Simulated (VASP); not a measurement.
Input of a VASP 6.6.1 run:

The input INCAR:

```
PREC = Accurate
ENCUT = 520
EDIFF = 1E-6
ISMEAR = -1
SIGMA = 0.01
LREAL = F
LASPH = T
NELM = 120
ALGO = Normal
ISIF = 2
LWAVE = F
LCHARG = F
GGA = PE
NBANDS = 104
NELECT = 172.0
GGA_COMPAT = F
```

Contents of KPOINTS:

```
regular mesh
0
Gamma
  1 1 1
```

The input POSCAR:

```
Hf7GeO15
1.0
   -3.6047748000      3.6047748000      5.2647067900
    3.6047748000     -3.6047748000      5.2647067900
    3.6047748000      3.6047748000     -5.2647067900
Hf Ge O
7 1 15
Direct
    0.0031061119     -0.0181406856      0.4635683422
   -0.0258366517      0.4749680046     -0.0345141678
    0.4579564756     -0.0582213476     -0.0542693081
   -0.0285121389     -0.0480482659     -0.0469833635
   -0.0159995915      0.5046534135      0.4678343717
    0.4954027871      0.0339104706      0.4772362669
    0.4811202157      0.4485249974     -0.0452269052
    0.4795560419      0.4746770016      0.4664743597
    0.1542480001      0.3166224015      0.8246805390
    0.1519927393      0.8483320502      0.2577655007
    0.6191766750      0.7854984668      0.7551398585
    0.4334628891      0.1157766194      0.7671064280
    0.6031503407      0.4593009040      0.2959884531
    0.9492355947      0.1636987205      0.2839075163
    0.9391844501      0.6087426836      0.7632381209
    0.1975561527      0.4939851654      0.3226933164
    0.1115392994      0.8836844201      0.7204612071
    0.5985496506      0.3851640489      0.7030689806
    0.6641725885      0.9462443426      0.2959313420
    0.3456566199      0.1286681909      0.2210148906
    0.3284260967      0.6238549166      0.8061731280
    0.8278608038      0.1319834145      0.8050036839
    0.8413583916      0.6042594237      0.2094508592
```

Potentials or basis: VASP PAW PBE potentials, release 64 (Hf_pv, Ge_d, O).

Launch:

```console
$ cat potpaw_PBE.64/Hf_pv/POTCAR potpaw_PBE.64/Ge_d/POTCAR potpaw_PBE.64/O/POTCAR > POTCAR
$ mpirun -np 1 vasp_gam > vasp.out
```

(1) Predict the largest force.

Answers

(1) 0.169 eV/Å.

Caveat: the k points lie up to 1.06 Å⁻¹ apart, too coarse for converged energies, forces and pressures; the cell carries a net charge on a neutralising background, which shifts energy and pressure.

Cost: the PBE single point behind this (23 atoms in its input) needed 2.5 min of wall time on one MPI rank of Intel Xeon 8259CL. The host was shared with other jobs.
